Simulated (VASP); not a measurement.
The system is HfC5.

```
CELL_PARAMETERS angstrom
2.51345 1.45114 4.04708
-2.51345 1.45114 4.04708
0.00000 -2.90228 4.04708
ATOMIC_POSITIONS crystal
Hf 0.50000 0.50000 0.50000
C 0.50000 0.50000 0.00000
C 0.00000 0.50000 0.50000
C 0.50000 0.00000 0.50000
C 0.08334 0.08334 0.08334
C 0.91666 0.91666 0.91666
```

The cell was generated, and may not be a known phase.

| Item | Value |
| --- | --- |
| Program | VASP 6.6.1 |
| Task | relaxation of cell and atoms |
| Functional | PBE |
| Potentials or basis | VASP PAW PBE potentials, release 64 (Hf_pv, C) |
| Cutoff | 600 eV |
| k mesh | 4 × 4 × 4 |
| Occupations | gaussian, width 0.2 eV |
| Spin | no spin polarisation |

At the start: pressure -31.0 GPa; volume 14.76 Å³/atom.

Task: Where does the relaxation end?

Result: Over 16 steps the energy falls by 1036.6 meV/atom and the volume is 9.43 Å³/atom (-36.1 %); space group R-3m (No. 166, to 0.1 Å) before and after.

The path:
| step | energy change (eV) | largest force (eV/Å) | pressure (GPa) | volume (Å³) |
| --- | --- | --- | --- | --- |
| 1 | 0.0000 | 4.0715 | -30.99 | 88.57 |
| 2 | -3.9651 | 1.3741 | 30.92 | 56.69 |
| 3 | -4.6209 | 3.4964 | 0.44 | 63.14 |
| 4 | -4.6297 | 3.1533 | 3.24 | 62.35 |
| 5 | -4.1738 | 16.4709 | 28.52 | 59.07 |
| 6 | -5.2047 | 2.6622 | 11.54 | 60.73 |
| 7 | -5.8770 | 2.5366 | 0.91 | 61.49 |
| 8 | -5.9358 | 2.7704 | -6.75 | 61.97 |
| 9 | -5.9825 | 2.7035 | -4.10 | 61.82 |
| 10 | -6.1010 | 0.8382 | -8.39 | 60.91 |
| 11 | -6.1042 | 0.4270 | -7.86 | 61.05 |
| 12 | -6.1686 | 0.2504 | -3.64 | 59.17 |
| 13 | -6.1855 | 0.1077 | -0.03 | 57.76 |
| 14 | -6.2003 | 0.0856 | -0.12 | 57.44 |
| 15 | -6.2194 | 0.0801 | 0.05 | 56.49 |
| 16 | -6.2196 | 0.0732 | -0.02 | 56.60 |

Final structure:
```
CELL_PARAMETERS angstrom
2.03750 1.17635 3.93579
-2.03750 1.17635 3.93579
0.00000 -2.35271 3.93579
ATOMIC_POSITIONS crystal
Hf 0.50000 0.50000 0.50000
C 0.50000 0.50000 0.00000
C 0.00000 0.50000 0.50000
C 0.50000 0.00000 0.50000
C 0.06112 0.06112 0.06112
C 0.93888 0.93888 0.93888
```

Caveat: the k points lie up to 0.46 Å⁻¹ apart in the final cell; the volume moved by over 15 % at a fixed basis, so the end points are rough; the relaxation stopped at a loose force limit of 0.08 eV/Å, so its end isn't a converged minimum.

Time and hardware: the PBE cell relaxation behind this (6 atoms in its input) took 10 min (wall time) on one MPI rank of Intel Xeon 8481C. Launch command: `mpirun -np 1 vasp_std > vasp.out`. The host was shared, so the time is rough.
